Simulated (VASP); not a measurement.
# LiH (Fm-3m) in VASP: a series of runs

Aim: see how the results for LiH move with the level of theory and the settings. Levels: r2SCAN, LDA. Tasks: single point.

Everything below comes from runs of VASP 6.6.1. Logs are shortened: lines on timing, memory, paths and dates and some standing lists are left out, and cuts for length are marked.

**1. The cell of the first run**

The structure is cubic, space group Fm-3m (No. 225). Conventional cell: a = 4.007 Å, b = 4.007 Å, c = 4.007 Å, α = 90.00°, β = 90.00°, γ = 90.00°. Li (site symmetry m-3m) has 6 H at 2.00 Å within 2.7 Å. H (site symmetry m-3m) has 6 Li at 2.00 Å within 2.7 Å.

**2. Single point, r2SCAN**

File POSCAR:

```
LiH
1.0
    0.0000000000      2.0033987013      2.0033987013
    2.0033987013      0.0000000000      2.0033987013
    2.0033987013      2.0033987013      0.0000000000
Li H
1 1
Direct
    0.0000000000      0.0000000000      0.0000000000
    0.5000000000      0.5000000000      0.5000000000
```

File INCAR.step1:

```
PREC = Accurate
ENCUT = 830
ISMEAR = 0
SIGMA = 0.02
LREAL = F
LASPH = T
NELM = 120
NBANDS = 9
GGA = PE
ALGO = Normal
EDIFF = 1E-5
LWAVE = T
LCHARG = F
GGA_COMPAT = F
```

File INCAR.step2:

```
PREC = Accurate
ENCUT = 830
EDIFF = 1E-6
ISMEAR = 0
SIGMA = 0.02
LREAL = F
LASPH = T
NELM = 120
ALGO = Normal
ISIF = 2
LWAVE = F
LCHARG = F
METAGGA = R2SCAN
LMIXTAU = T
NBANDS = 9
ISTART = 1
GGA_COMPAT = F
```

File KPOINTS:

```
regular mesh
0
Gamma
  10 10 10
```

Potentials or basis: VASP PAW PBE potentials, release 64 (Li_sv, H).

On the command line:

```console
$ cat potpaw_PBE.64/Li_sv/POTCAR potpaw_PBE.64/H/POTCAR > POTCAR
$ cp INCAR.step1 INCAR
$ mpirun -np 1 vasp_std > vasp.out
$ cp INCAR.step2 INCAR
$ mpirun -np 1 vasp_std > vasp.out
```

OUTCAR:

```text
PREC = Accurate
   ENCUT = 830
   EDIFF = 1E-6
   ISMEAR = 0
   LREAL = F
   LASPH = T
   NELM = 120
   ISIF = 2
   METAGGA = R2SCAN
   ISTART = 1

 ion  position               nearest neighbor table
   1  0.000  0.000  0.000-
   2  0.500  0.500  0.500-

  LATTYP: Found a face centered cubic cell.
 ALAT       =     4.0067974026

  Lattice vectors:

 A1 = (   0.0000000000,   2.0033987013,   2.0033987013)
 A2 = (   2.0033987013,   0.0000000000,   2.0033987013)
 A3 = (   2.0033987013,   2.0033987013,   0.0000000000)

Analysis of symmetry for initial positions (statically):
=====================================================================
 Subroutine PRICEL returns:
 Original cell was already a primitive cell.

 Routine SETGRP: Setting up the symmetry group for a
 face centered cubic supercell.

 Subroutine GETGRP returns: Found 48 space group operations
 (whereof 48 operations were pure point group operations)
 out of a pool of 48 trial point group operations.

The static configuration has the point symmetry O_h .

Analysis of symmetry for dynamics (positions and initial velocities):
=====================================================================
 Subroutine PRICEL returns:
 Original cell was already a primitive cell.

 Routine SETGRP: Setting up the symmetry group for a
 face centered cubic supercell.

 Subroutine GETGRP returns: Found 48 space group operations
 (whereof 48 operations were pure point group operations)
 out of a pool of 48 trial point group operations.

The dynamic configuration has the point symmetry O_h .

 Subroutine INISYM returns: Found 48 space group operations
 (whereof 48 operations are pure point group operations),
 and found     1 'primitive' translations

----------------------------------------------------------------------------------------

                                     Primitive cell

  volume of cell :      16.0817

  direct lattice vectors                    reciprocal lattice vectors
     0.000000000  2.003398701  2.003398701    -0.249575883  0.249575883  0.249575883
     2.003398701  0.000000000  2.003398701     0.249575883 -0.249575883  0.249575883
     2.003398701  2.003398701  0.000000000     0.249575883  0.249575883 -0.249575883

  length of vectors
     2.833233614  2.833233614  2.833233614     0.432278110  0.432278110  0.432278110

  position of ions in fractional coordinates (direct lattice)
     0.000000000  0.000000000  0.000000000
     0.500000000  0.500000000  0.500000000

  ion indices of the primitive-cell ions
   primitive index   ion index
                 1           1
                 2           2

----------------------------------------------------------------------------------------

 KPOINTS: regular mesh

Automatic generation of k-mesh.
 Grid dimensions read from file:
 generate k-points for:   10   10   10

 Generating k-lattice:

  Cartesian coordinates                     Fractional coordinates (reciprocal lattice)
    -0.024957588  0.024957588  0.024957588     0.100000000  0.000000000  0.000000000
     0.024957588 -0.024957588  0.024957588     0.000000000  0.100000000  0.000000000
     0.024957588  0.024957588 -0.024957588     0.000000000  0.000000000  0.100000000

  Length of vectors
     0.043227811  0.043227811  0.043227811

  Shift w.r.t. Gamma in fractional coordinates (k-lattice)
     0.000000000  0.000000000  0.000000000

 Subroutine IBZKPT returns following result:
 ===========================================

 Found     47 irreducible k-points:

 Following reciprocal coordinates:
            Coordinates               Weight
  0.000000  0.000000  0.000000      1.000000
  0.100000  0.000000  0.000000      8.000000
  0.200000  0.000000  0.000000      8.000000
  0.300000  0.000000  0.000000      8.000000
  0.400000  0.000000  0.000000      8.000000
  0.500000  0.000000  0.000000      4.000000
[... 16 lines left out ...]
  0.300000  0.300000  0.000000      6.000000
  0.400000  0.300000  0.000000     24.000000
 [... further k-points ...]
   k-points           NKPTS =     47   k-points in BZ     NKDIM =     47   number of bands    NBANDS=      9
   number of dos      NEDOS =    301   number of ions     NIONS =      2
   total plane-waves  NPLWV =  21952
   dimension x,y,z NGX =    28 NGY =   28 NGZ =   28
   dimension x,y,z NGXF=    56 NGYF=   56 NGZF=   56
   ions per type =               1   1
   NGX,Y,Z   is equivalent  to a cutoff of  16.43, 16.43, 16.43 a.u.
   NGXF,Y,Z  is equivalent  to a cutoff of  32.86, 32.86, 32.86 a.u.
 SYSTEM =  unknown system
   PREC   = accura    normal or accurate (medium, high low for compatibility)
   ISTART =      1    job   : 0-new  1-cont  2-samecut
   ICHARG =      0    charge: 1-file 2-atom 10-const
   ISPIN  =      1    spin polarized calculation?
   LNONCOLLINEAR =      F non collinear calculations
   LSORBIT =      F    spin-orbit coupling
   LASPH  =      T    aspherical Exc in radial PAW
   ENCUT  =  830.0 eV  61.00 Ry    7.81 a.u.   6.66  6.66  6.66*2*pi/ulx,y,z
   NELM   =    120;   NELMIN=  2; NELMDL=  0     # of ELM steps
   EDIFF  = 0.1E-05   stopping-criterion for ELM
   LREAL  =      F    real-space projection
[... 7 lines left out ...]
   TEBEG  =    0.0;   TEEND  =   0.0 temperature during run
   PSTRESS=    0.0 pullay stress
   NELECT =       4.0000    total number of electrons
   NUPDOWN=      -1.0000    fix difference up-down
   EMIN   =  10.00;   EMAX   =-10.00  energy-range for DOS
   EFERMI =   0.00;   METHOD = LEGACY
   ISMEAR =     0;   SIGMA  =   0.02  broadening in eV -4-tet -1-fermi 0-gaus
   EFERMI_NEDOS =   21; number of points for ismear=-14 and -15
   IALGO  =     38    algorithm
   IMIX   =      4    mixing-type and parameters
     AMIX     =   0.40;   BMIX     =  1.00
     AMIX_MAG =   1.60;   BMIX_MAG =  1.00
  volume/ion in A,a.u.               =       8.04        54.26
  Fermi-wavevector in a.u.,A,eV,Ry     =   1.029558  1.945582 14.422032  1.059989
  Thomas-Fermi vector in A             =   2.163612
   LORBIT       =      0    0 simple, 1 ext, 2 COOP (PROOUT), +10 PAW based schemes
   METAGGA = R2SCAN    functional components
   LHFCALC =     F    Hartree Fock is set to
   AEXX    =    0.0000 exact exchange contribution
   IVDW    =     0    specifies the selected vdW correction
   LEPSILON=     F    determine dielectric tensor
   LRPA    =     F    only Hartree local field effects (RPA)
 non-spin polarized calculation
 Gauss-broadening in eV      SIGMA  =   0.02
  energy-cutoff  :      830.00
  volume of cell :       16.08
 maximum number of plane-waves:       893
   NGX = 13   NGY = 13   NGZ = 13

 number of electron       4.0000001 magnetization

 Free energy of the ion-electron system (eV)
  ---------------------------------------------------
  ext. energy  EPLUGINS =         0.00000000
  ---------------------------------------------------
  free energy    TOTEN  =        -6.81892399 eV

  energy without entropy =       -6.81892399  energy(sigma->0) =       -6.81892399

 E-fermi :   0.0261     XC(G=0):  -8.8306

 val. band max:       -0.1854907101   @ k =   0.5000   0.5000   0.0000
 cond. band min:       3.3917507184   @ k =   0.5000   0.5000   0.0000
 fundamental gap:      3.5772414285
 Fermi energy:         0.0261435927

 k-point     1 :       0.0000    0.0000    0.0000
  band No.  band energies     occupation
      1     -45.9005      2.00000
      2      -5.6441      2.00000
      3      17.4462      0.00000
      4      19.2009      0.00000
      5      19.2009      0.00000
      6      19.2009      0.00000
      7      23.6518      0.00000
      8      23.6518      0.00000
      9      23.6518      0.00000

 k-point     2 :       0.1000    0.0000    0.0000
  band No.  band energies     occupation
      1     -45.8962      2.00000
      2      -5.4636      2.00000
      3      15.6821      0.00000
      4      18.1957      0.00000
      5      18.7526      0.00000
      6      18.7526      0.00000
      7      23.4140      0.00000
      8      24.6281      0.00000
      9      24.6281      0.00000

 k-point     3 :       0.2000    0.0000    0.0000
  band No.  band energies     occupation
      1     -45.8850      2.00000
      2      -4.9371      2.00000
      3      12.1569      0.00000
      4      16.8637      0.00000
      5      18.0732      0.00000
      6      18.0732      0.00000
      7      24.4089      0.00000
      8      24.4089      0.00000
      9      24.4574      0.00000

 k-point     4 :       0.3000    0.0000    0.0000
  band No.  band energies     occupation
      1     -45.8711      2.00000
      2      -4.1313      2.00000
      3       8.8633      0.00000
      4      15.7415      0.00000
      5      17.7111      0.00000
      6      17.7111      0.00000
      7      22.1055      0.00000
      8      22.1055      0.00000
      9      26.1563      0.00000

 k-point     5 :       0.4000    0.0000    0.0000
  band No.  band energies     occupation
      1     -45.8599      2.00000
      2      -3.2580      2.00000
      3       6.4335      0.00000
      4      15.0089      0.00000
      5      17.7636      0.00000
      6      17.7636      0.00000
      7      20.3931      0.00000
      8      20.3931      0.00000
      9      28.1031      0.00000

 k-point     6 :       0.5000    0.0000    0.0000
  band No.  band energies     occupation
      1     -45.8556      2.00000
      2      -2.8279      2.00000
      3       5.4770      0.00000
      4      14.7563      0.00000
      5      17.9589      0.00000
      6      17.9589      0.00000
      7      19.6395      0.00000
      8      19.6395      0.00000
      9      29.2125      0.00000
[... 169 lines left out ...]
 k-point    21 :      -0.3000    0.2000    0.0000
  band No.  band energies     occupation
      1     -45.8559      2.00000
      2      -2.8429      2.00000
      3       7.3952      0.00000
      4       9.9044      0.00000
      5      16.4139      0.00000
      6      17.1338      0.00000
      7      23.6855      0.00000
      8      27.0867      0.00000
      9      28.1046      0.00000

 k-point    22 :      -0.2000    0.2000    0.0000
  band No.  band energies     occupation
      1     -45.8664      2.00000
      2      -3.7854      2.00000
      3      10.2230      0.00000
      4      10.3541      0.00000
      5      17.3697      0.00000
      6      18.3274      0.00000
      7      22.7359      0.00000
      8      25.4702      0.00000
      9      26.7634      0.00000

 k-point    23 :       0.3000    0.3000    0.0000
  band No.  band energies     occupation
      1     -45.8619      2.00000
      2      -3.3653      2.00000
      3       9.1350      0.00000
      4      13.0591      0.00000
      5      13.0591      0.00000
      6      16.4048      0.00000
      7      19.1259      0.00000
      8      29.9763      0.00000
      9      33.0382      0.00000

 k-point    24 :       0.4000    0.3000    0.0000
  band No.  band energies     occupation
      1     -45.8532      2.00000
      2      -2.4613      2.00000
      3       7.1611      0.00000
      4      11.2155      0.00000
      5      12.5943      0.00000
      6      17.2953      0.00000
      7      19.1550      0.00000
      8      31.0581      0.00000
      9      31.7181      0.00000

 [... further k-points ...]
[... 5 lines left out ...]
  --------------------------------------------------------------------------------------
  -------------------------------------------------------------------------------------
  Total       -0.0061023     -0.0061023     -0.0061023     -0.0000000     -0.0000000      0.0000000
  in kB       -0.6079517     -0.6079517     -0.6079517     -0.0000000     -0.0000000      0.0000000
  external PRESSURE =      -0.6079517 kB  Pullay stress =       0.0000000 kB

 VOLUME and BASIS-vectors are now :
 -----------------------------------------------------------------------------
  energy-cutoff  :      830.00
  volume of cell :       16.08
      direct lattice vectors                 reciprocal lattice vectors
     0.000000000  2.003398701  2.003398701    -0.249575883  0.249575883  0.249575883
     2.003398701  0.000000000  2.003398701     0.249575883 -0.249575883  0.249575883
     2.003398701  2.003398701  0.000000000     0.249575883  0.249575883 -0.249575883

 POSITION                                       TOTAL-FORCE (eV/Angst)
 -----------------------------------------------------------------------------------
      0.00000      0.00000      0.00000         0.000000      0.000000      0.000000
      2.00340      2.00340      2.00340        -0.000000     -0.000000     -0.000000
 -----------------------------------------------------------------------------------
    total drift:                                0.000000      0.000000      0.000000

  FREE ENERGIE OF THE ION-ELECTRON SYSTEM (eV)
  ---------------------------------------------------
  free  energy   TOTEN  =        -6.8189239869 eV

  energy  without entropy=       -6.8189239869  energy(sigma->0) =       -6.81892399
```

Wall time 62 s (1 thread of AMD EPYC 7R13 (Zen 3), shared host); peak memory 0.13 GiB.

What came out:

- Free energy: -6.8189 eV
- Pressure: -0.1 GPa
- Band gap on the k mesh: 3.58 eV

Levels at points of the mesh, in eV from the valence-band top:
```tsv
k point	band 1	band 2	band 3	band 4	band 5
(0.00, 0.00, 0.00)	-45.72	-5.46	17.63	19.39	19.39
(0.50, 0.00, 0.00)	-45.67	-2.64	5.66	14.94	18.14
(0.50, 0.50, 0.00)	-45.66	0.00	3.58	11.74	11.74
```

Caveat: the PAW data sets were made with another functional, which shifts forces and pressure a little. A k mesh can miss the band edges.

**3. Single point, LDA, collinear spin**

File INCAR:

```
ALGO = Normal
EDIFF = 1E-6
ENCUT = 750
GGA_COMPAT = False
ISIF = 2
ISMEAR = 0
ISPIN = 2
LASPH = True
LCHARG = True
LELF = True
LORBIT = 11
LREAL = False
LVHAR = True
LWAVE = False
MAGMOM = 1 1
NBANDS = 13
NELM = 200
PREC = Accurate
SIGMA = 0.02
```

File KPOINTS:

```
k-points
0
Gamma
  10 10 10
```

POSCAR is that of step 2.

Potentials or basis: VASP PAW LDA potentials, release 64 (Li_sv, H).

On the command line:

```console
$ cat potpaw_LDA.64/Li_sv/POTCAR potpaw_LDA.64/H/POTCAR > POTCAR
$ mpirun -np 1 vasp_std > vasp.out
```

Wall time 40 s (1 thread of AMD EPYC 7R13 (Zen 3), shared host); peak memory 0.12 GiB.

The run converged. Its results:

| Quantity | Value |
| --- | --- |
| Free energy | -6.4861 eV |
| Pressure | -2.8 GPa |
| Band gap on the k mesh | 2.61 eV |
| Net moment | 0.00 μB per cell |
| Valence electrons inside the program's atomic spheres | Li 2.10; H 0.52 |

Levels at points of the mesh, in eV from the valence-band top:
Spin up:
| k point | band 1 | band 2 | band 3 | band 4 | band 5 | band 6 |
| --- | --- | --- | --- | --- | --- | --- |
| (0.00, 0.00, 0.00) | -43.45 | -5.57 | 16.13 | 17.42 | 17.42 | 17.42 |
| (0.50, 0.00, 0.00) | -43.40 | -2.76 | 4.63 | 13.53 | 15.99 | 15.99 |
| (0.50, 0.50, 0.00) | -43.38 | 0.00 | 2.61 | 10.40 | 10.40 | 13.67 |
Spin down:
| k point | band 1 | band 2 | band 3 | band 4 | band 5 | band 6 | band 7 |
| --- | --- | --- | --- | --- | --- | --- | --- |
| (0.00, 0.00, 0.00) | -43.45 | -5.57 | 16.13 | 17.42 | 17.42 | 17.42 | 22.25 |
| (0.50, 0.00, 0.00) | -43.40 | -2.76 | 4.63 | 13.53 | 15.99 | 15.99 | 18.81 |
| (0.50, 0.50, 0.00) | -43.38 | 0.00 | 2.61 | 10.40 | 10.40 | 13.67 | 16.98 |
